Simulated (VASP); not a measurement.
# ZrPb2Se3 in VASP: further runs

Runs on ZrPb2Se3. Level: LDA. Tasks: single point.

Everything below comes from runs of VASP 6.6.1. Logs are shortened: lines on timing, memory, paths and dates and some standing lists are left out, and cuts for length are marked.

## (1) The cell of the first run

The cell holds a disordered packing, 12 atoms: a = 4.897 Å, b = 8.856 Å, c = 7.623 Å, α = 92.54°, β = 87.84°, γ = 86.55°.

## (2) Single point, LDA

The input, INCAR:

```
PREC = Accurate
ENCUT = 400
EDIFF = 1E-6
ISMEAR = 0
SIGMA = 0.1
LREAL = F
LASPH = T
NELM = 120
ALGO = Normal
ISIF = 2
LWAVE = F
LCHARG = F
NBANDS = 70
GGA_COMPAT = F
```

The input, KPOINTS:

```
Automatic mesh
0
Gamma
  3 2 2
```

The input, POSCAR:

```
ZrPb2Se3
1.0
    4.8695220000      0.4148510000      0.3066710000
   -0.2357610000      8.8484480000      0.2760900000
   -0.1403110000     -0.5784840000      7.6001790000
Pb Zr Se
4 2 6
Direct
    0.8340390195      0.8115631018      0.6580697590
    0.1729156172      0.6046811689      0.3871482989
    0.3225900581      0.0966949652      0.2795966347
    0.6857861995      0.5722197230      0.1371802055
    0.6686044538      0.4479774000      0.6155433080
    0.8479338760      0.9081319437      0.0789572353
    0.2199172923      0.4511409817      0.9581119379
    0.8115566149      0.2508313898      0.1835531878
    0.3297219978      0.7391419008      0.8671357790
    0.3673176577      0.0409350390      0.7102403209
    0.8094694779      0.1058535366      0.4922015761
    0.8823382364      0.1710182706      0.8436260536
```

Potentials or basis: VASP PAW LDA potentials, release 64 (Pb_d, Zr_sv, Se).

Started as:

```bash
cat potpaw_LDA.64/Pb_d/POTCAR potpaw_LDA.64/Zr_sv/POTCAR potpaw_LDA.64/Se/POTCAR > POTCAR
mpirun -np 1 vasp_std > vasp.out
```

OUTCAR:

```text
PREC = Accurate
   ENCUT = 400
   EDIFF = 1E-6
   ISMEAR = 0
   LREAL = F
   LASPH = T
   NELM = 120
   ISIF = 2

 ion  position               nearest neighbor table
   1  0.834  0.812  0.658-  11 2.94  10 2.97   9 3.01   9 3.01   2 3.07   6 3.29   5 3.37  10 3.43
                            12 3.45
   2  0.173  0.605  0.387-   1 3.07   4 3.09   4 3.13   5 3.31   5 3.37   6 3.95
   3  0.323  0.097  0.280-   8 2.91   8 2.91  11 2.93  11 2.94   6 3.27   6 3.32  10 3.35
   4  0.686  0.572  0.137-   8 2.92   7 2.94   7 3.02   2 3.09   9 3.11   2 3.13   6 3.17   5 3.85

   5  0.669  0.448  0.616-  11 3.16  12 3.22   2 3.31   2 3.37   1 3.37   4 3.85
   6  0.848  0.908  0.079-  12 3.01   9 3.08   8 3.10   4 3.17   3 3.27   1 3.29   3 3.32   2 3.95

   7  0.220  0.451  0.958-   9 2.75   4 2.94   4 3.02
   8  0.812  0.251  0.184-  12 2.66  11 2.73   3 2.91   3 2.91   4 2.92   6 3.10
   9  0.330  0.739  0.867-   7 2.75   1 3.01   1 3.01   6 3.08   4 3.11
  10  0.367  0.041  0.710-  12 2.72  11 2.78   1 2.97   3 3.35   1 3.43
  11  0.809  0.106  0.492-   8 2.73  12 2.76  10 2.78   3 2.93   3 2.94   1 2.94   5 3.16
  12  0.882  0.171  0.844-   8 2.66  10 2.72  11 2.76   6 3.01   5 3.22   1 3.45

  LATTYP: Found a triclinic cell.
 ALAT       =    12.6356920232
 B/A-ratio  =     0.3875350650
 C/A-ratio  =     1.4219928738
 COS(alpha) =     0.0023598654
 COS(beta)  =     0.5269491649
 COS(gamma) =     0.7978182874

  Lattice vectors:

 A1 = (  -9.5987330000,  -0.2512180000,  -8.2135210000)
 A2 = (  -4.8695220000,  -0.4148510000,  -0.3066710000)
 A3 = (   0.0448610000,  10.0054160000, -14.9242680000)

Analysis of symmetry for initial positions (statically):
=====================================================================
 Subroutine PRICEL returns:
 Original cell was already a primitive cell.

 Routine SETGRP: Setting up the symmetry group for a
 triclinic supercell.

 Subroutine GETGRP returns: Found  1 space group operations
 (whereof  1 operations were pure point group operations)
 out of a pool of  2 trial point group operations.

The static configuration has the point symmetry C_1 .

Analysis of symmetry for dynamics (positions and initial velocities):
=====================================================================
 Subroutine PRICEL returns:
 Original cell was already a primitive cell.

 Routine SETGRP: Setting up the symmetry group for a
 triclinic supercell.

 Subroutine GETGRP returns: Found  1 space group operations
 (whereof  1 operations were pure point group operations)
 out of a pool of  2 trial point group operations.

The dynamic configuration has the point symmetry C_1 .

 Subroutine INISYM returns: Found  1 space group operations
 (whereof  1 operations are pure point group operations),
 and found     1 'primitive' translations

----------------------------------------------------------------------------------------

                                     Primitive cell

  volume of cell :     329.4019

  direct lattice vectors                    reciprocal lattice vectors
     4.869522000  0.414851000  0.306671000     0.204642122  0.005322032  0.004183092
    -0.235761000  8.848448000  0.276090000    -0.010110282  0.112483471  0.008374974
    -0.140311000 -0.578484000  7.600179000    -0.007890137 -0.004300908  0.131102823

  length of vectors
     4.896773730  8.855893007  7.623454056     0.204754049  0.113247027  0.131410434

  position of ions in fractional coordinates (direct lattice)
     0.834039019  0.811563102  0.658069759
     0.172915617  0.604681169  0.387148299
     0.322590058  0.096694965  0.279596635
     0.685786200  0.572219723  0.137180206
     0.668604454  0.447977400  0.615543308
     0.847933876  0.908131944  0.078957235
     0.219917292  0.451140982  0.958111938
     0.811556615  0.250831390  0.183553188
     0.329721998  0.739141901  0.867135779
     0.367317658  0.040935039  0.710240321
     0.809469478  0.105853537  0.492201576
     0.882338236  0.171018271  0.843626054

  ion indices of the primitive-cell ions
   primitive index   ion index
                 1           1
                 2           2
                 3           3
                 4           4
                 5           5
                 6           6
                 7           7
                 8           8
                 9           9
                10          10
                11          11
                12          12

----------------------------------------------------------------------------------------

 KPOINTS: Automatic mesh

Automatic generation of k-mesh.
 Grid dimensions read from file:
 generate k-points for:    3    2    2

 Generating k-lattice:

  Cartesian coordinates                     Fractional coordinates (reciprocal lattice)
     0.068214041  0.001774011  0.001394364     0.333333333  0.000000000  0.000000000
    -0.005055141  0.056241735  0.004187487    -0.000000000  0.500000000  0.000000000
    -0.003945069 -0.002150454  0.065551411    -0.000000000 -0.000000000  0.500000000

  Length of vectors
     0.068251350  0.056623514  0.065705217

  Shift w.r.t. Gamma in fractional coordinates (k-lattice)
     0.000000000  0.000000000  0.000000000

 Subroutine IBZKPT returns following result:
 ===========================================

 Found      8 irreducible k-points:

 Following reciprocal coordinates:
            Coordinates               Weight
  0.000000  0.000000  0.000000      1.000000
  0.333333 -0.000000  0.000000      2.000000
 -0.000000  0.500000  0.000000      1.000000
  0.333333  0.500000  0.000000      2.000000
  0.000000 -0.000000  0.500000      1.000000
  0.333333 -0.000000  0.500000      2.000000
  0.000000  0.500000  0.500000      1.000000
  0.333333  0.500000  0.500000      2.000000
   k-points           NKPTS =      8   k-points in BZ     NKDIM =      8   number of bands    NBANDS=     70
   number of dos      NEDOS =    301   number of ions     NIONS =     12
   total plane-waves  NPLWV =  96000
   dimension x,y,z NGX =    32 NGY =   60 NGZ =   50
   dimension x,y,z NGXF=    64 NGYF=  120 NGZF=  100
   ions per type =               4   2   6
   NGX,Y,Z   is equivalent  to a cutoff of  10.86, 11.26, 10.90 a.u.
   NGXF,Y,Z  is equivalent  to a cutoff of  21.73, 22.53, 21.81 a.u.
 SYSTEM =  unknown system
   PREC   = accura    normal or accurate (medium, high low for compatibility)
   ISTART =      0    job   : 0-new  1-cont  2-samecut
   ICHARG =      2    charge: 1-file 2-atom 10-const
   ISPIN  =      1    spin polarized calculation?
   LNONCOLLINEAR =      F non collinear calculations
   LSORBIT =      F    spin-orbit coupling
   LASPH  =      T    aspherical Exc in radial PAW
   ENCUT  =  400.0 eV  29.40 Ry    5.42 a.u.   7.99 14.44 12.43*2*pi/ulx,y,z
   NELM   =    120;   NELMIN=  2; NELMDL= -5     # of ELM steps
   EDIFF  = 0.1E-05   stopping-criterion for ELM
   LREAL  =      F    real-space projection
   EDIFFG = 0.1E-04   stopping-criterion for IOM
   NSW    =      0    number of steps for IOM
   IBRION =     -1    ionic relax: 0-MD 1-quasi-New 2-CG
   NFREE  =      0    steps in history (QN), initial steepest desc. (CG)
   ISIF   =      2    stress and relaxation
   ISYM   =      2    0-nonsym 1-usesym 2-fastsym
   POTIM  = 0.5000    time-step for ionic-motion
   TEBEG  =    0.0;   TEEND  =   0.0 temperature during run
   PSTRESS=    0.0 pullay stress
   NELECT =     116.0000    total number of electrons
   NUPDOWN=      -1.0000    fix difference up-down
   EMIN   =  10.00;   EMAX   =-10.00  energy-range for DOS
   EFERMI =   0.00;   METHOD = LEGACY
   ISMEAR =     0;   SIGMA  =   0.10  broadening in eV -4-tet -1-fermi 0-gaus
   EFERMI_NEDOS =   21; number of points for ismear=-14 and -15
   IALGO  =     38    algorithm
   IMIX   =      4    mixing-type and parameters
     AMIX     =   0.40;   BMIX     =  1.00
     AMIX_MAG =   1.60;   BMIX_MAG =  1.00
  volume/ion in A,a.u.               =      27.45       185.24
  Fermi-wavevector in a.u.,A,eV,Ry     =   1.156074  2.184662 18.184269  1.336506
  Thomas-Fermi vector in A             =   2.292697
   LORBIT       =      0    0 simple, 1 ext, 2 COOP (PROOUT), +10 PAW based schemes
   GGA     = CA    functional components
   LHFCALC =     F    Hartree Fock is set to
   AEXX    =    0.0000 exact exchange contribution
   IVDW    =     0    specifies the selected vdW correction
   LEPSILON=     F    determine dielectric tensor
   LRPA    =     F    only Hartree local field effects (RPA)
 non-spin polarized calculation
 Gauss-broadening in eV      SIGMA  =   0.10
  energy-cutoff  :      400.00
  volume of cell :      329.40
 maximum number of plane-waves:      6007
 NGX is ok and might be reduce to    32

 number of electron     116.0000018 magnetization

 Free energy of the ion-electron system (eV)
  ---------------------------------------------------
  ext. energy  EPLUGINS =         0.00000000
  ---------------------------------------------------
  free energy    TOTEN  =       -57.04121026 eV

  energy without entropy =      -56.97999880  energy(sigma->0) =      -57.01060453

 E-fermi :   5.6768     XC(G=0):  -9.9940

 val. band max:        5.6758704819   @ k =   0.0000   0.0000   0.0000
 cond. band min:       5.6768256372   @ k =   0.3333  -0.0000   0.0000
 fundamental gap:      0.0009551553
 Fermi energy:         5.6768129639

 k-point     1 :       0.0000    0.0000    0.0000
  band No.  band energies     occupation
      1     -44.5074      2.00000
      2     -44.2614      2.00000
      3     -22.6496      2.00000
      4     -22.5798      2.00000
      5     -22.5511      2.00000
      6     -22.4224      2.00000
[... 62 lines left out ...]
     69       7.3680      0.00000
     70       7.6522      0.00000
[... 509 lines left out ...]
     69       7.3126      0.00000
     70       7.7899      0.00000

------------------------ aborting loop because EDIFF is reached ----------------------------------------

  FORCE on cell =-STRESS in cart. coord.  units (eV):
  Direction    XX          YY          ZZ          XY          YZ          ZX
  --------------------------------------------------------------------------------------
  -------------------------------------------------------------------------------------
  Total       -4.4743215    -11.8316714     -7.2750690      1.5867956     -1.6352787      1.8810127
  in kB      -21.7626453    -57.5480473    -35.3851966      7.7180125     -7.9538293      9.1490545
  external PRESSURE =     -38.2319631 kB  Pullay stress =       0.0000000 kB

 VOLUME and BASIS-vectors are now :
 -----------------------------------------------------------------------------
  energy-cutoff  :      400.00
  volume of cell :      329.40
      direct lattice vectors                 reciprocal lattice vectors
     4.869522000  0.414851000  0.306671000     0.204642122  0.005322032  0.004183092
    -0.235761000  8.848448000  0.276090000    -0.010110282  0.112483471  0.008374974
    -0.140311000 -0.578484000  7.600179000    -0.007890137 -0.004300908  0.131102823

 POSITION                                       TOTAL-FORCE (eV/Angst)
 -----------------------------------------------------------------------------------
      3.77770      7.14639      5.48129         0.040336     -0.158579      0.293647
      0.64514      5.19826      3.16237        -0.000026     -0.409839      0.676079
      1.50883      0.82768      2.25061         0.044258     -0.348259     -0.020845
      3.18530      5.26840      1.41089         0.148083      0.372752      0.200441
      3.06380      3.88519      5.00696        -0.340756     -0.602174      0.028992
      3.90385      8.34165      1.11085         0.323592      0.620773     -1.002005
      0.83010      3.52888      7.47382         0.531785      0.211522     -1.434430
      3.86700      2.44996      1.71317        -0.093354      0.004410     -0.641499
      1.30966      6.17542      6.89557        -0.298093     -0.009530      0.994862
      1.67936      0.10373      5.52190        -0.416950     -0.179410      0.330287
      3.84771      0.98772      4.01829        -0.122773      0.392910      0.189475
      4.13788      1.39126      6.72951         0.183897      0.105426      0.384994
 -----------------------------------------------------------------------------------
    total drift:                               -0.000232     -0.000459      0.001354

  FREE ENERGIE OF THE ION-ELECTRON SYSTEM (eV)
  ---------------------------------------------------
  free  energy   TOTEN  =       -57.0412102554 eV

  energy  without entropy=      -56.9799988016  energy(sigma->0) =      -57.01060453
```

Wall time 5.4 min (1 thread of Intel Xeon 8481C, shared host); peak memory 0.3 GiB.

Results:

- Free energy: -57.0412 eV
- Pressure: -3.8 GPa
- Largest force: 1.544 eV/Å
- Band gap on the k mesh: zero (bands 58 and 59 overlap by 0.39 eV)

Forces on the atoms (eV/Å):
```
Pb   0.040 -0.159  0.294
Pb   0.000 -0.410  0.676
Pb   0.044 -0.348 -0.021
Pb   0.148  0.373  0.200
Zr  -0.341 -0.602  0.029
Zr   0.324  0.621 -1.002
Se   0.532  0.212 -1.434
Se  -0.093  0.004 -0.641
Se  -0.298 -0.010  0.995
Se  -0.417 -0.179  0.330
Se  -0.123  0.393  0.189
Se   0.184  0.105  0.385
```

Levels at points of the mesh, in eV from the Fermi level:
```csv
k point,band 55,band 56,band 57,band 58,band 59,band 60,band 61,band 62
"(0.00, 0.00, 0.00)",-0.90,-0.78,-0.44,-0.10,0.00,0.12,0.21,0.50
"(0.00, 0.50, 0.00)",-0.99,-0.82,-0.57,-0.32,-0.11,-0.01,0.26,0.44
"(0.00, 0.00, 0.50)",-0.90,-0.55,-0.50,-0.27,-0.12,0.04,0.31,0.37
"(0.00, 0.50, 0.50)",-0.89,-0.65,-0.53,-0.37,-0.29,0.04,0.12,0.30
```

Caveat: the k points lie up to 0.43 Å⁻¹ apart; spin-orbit coupling is left out, which moves the levels of the heavy elements.

(Continued in part 2 of 2.)

The gap in the log of VASP goes by the Fermi energy; the results here count the filled bands.